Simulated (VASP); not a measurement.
Set up this calculation in VASP 6.6.1, as the native input.

```yaml
Task: single point
Functional: r2SCAN
Potentials_or_basis: VASP PAW PBE potentials, release 64 (Al, Fe, Co)
Cutoff: 520 eV
k_mesh: 10 × 10 × 10
Occupations: gaussian, width 0.1 eV
Spin: no spin polarisation
Dipole_correction: no
Further_INCAR_settings: ALGO = Normal; EDIFF = 1e-06; NBANDS = 34
```

The system is Al4FeCo3.

```
Al Fe Co
1.0
    -2.85419    2.85419    2.85419
     2.85419   -2.85419    2.85419
     2.85419    2.85419   -2.85419
Al Fe Co
4 1 3
Direct
  0.00000 0.50000 0.00000
  0.50000 0.50000 0.50000
  0.00000 0.00000 0.50000
  0.50000 0.00000 0.00000
  0.00000 0.00000 0.00000
  0.50000 0.00000 0.50000
  0.50000 0.50000 0.00000
  0.00000 0.50000 0.50000
```

These files were run (other wordings do the same):

POSCAR

```
Al4FeCo3
1.0
   -2.8541907000      2.8541907000      2.8541907000
    2.8541907000     -2.8541907000      2.8541907000
    2.8541907000      2.8541907000     -2.8541907000
Al Fe Co
4 1 3
Direct
    0.0000000000      0.5000000000      0.0000000000
    0.5000000000      0.5000000000      0.5000000000
    0.0000000000      0.0000000000      0.5000000000
    0.5000000000      0.0000000000      0.0000000000
    0.0000000000      0.0000000000      0.0000000000
    0.5000000000      0.0000000000      0.5000000000
    0.5000000000      0.5000000000      0.0000000000
    0.0000000000      0.5000000000      0.5000000000
```

INCAR.step1

```
  PREC = Accurate
  ENCUT = 520
  ISMEAR = 0
  SIGMA = 0.1
  LREAL = False
  LASPH = True
  NELM = 60
  NBANDS = 34
  GGA = PE
  ALGO = Normal
  EDIFF = 1E-4
  LWAVE = True
  LCHARG = False
```

INCAR.step2

```
  PREC = Accurate
  ENCUT = 520
  EDIFF = 1E-6
  ISMEAR = 0
  SIGMA = 0.1
  LREAL = False
  LASPH = True
  NELM = 60
  ALGO = Normal
  ISIF = 2
  LWAVE = False
  LCHARG = False
  METAGGA = R2SCAN
  LMIXTAU = True
  NBANDS = 34
  ISTART = 1
```

KPOINTS

```
Automatic mesh
0
Gamma
  10 10 10
```

Potentials or basis: VASP PAW PBE potentials, release 64 (Al, Fe, Co).

Command:

```bash
$ cat potpaw_PBE.64/Al/POTCAR potpaw_PBE.64/Fe/POTCAR potpaw_PBE.64/Co/POTCAR > POTCAR
$ cp INCAR.step1 INCAR
$ mpirun -np 1 vasp_std > vasp.out
$ cp INCAR.step2 INCAR
$ mpirun -np 1 vasp_std > vasp.out
```

Results of the run:

```json
{
  "Pressure": "-5.8 GPa",
  "Band gap on the k mesh": "zero (an odd number of electrons rules out a gap without spin polarisation)"
}
```

Caveat: the cell stands under tension; the PAW data sets were made with another functional, which shifts forces and pressure a little; the run has no spin polarisation.

Wall time 7.8 min on 1 thread of AMD EPYC 9R45 96-Core Processor (Zen 5) (shared host), peak memory 0.31 GiB.
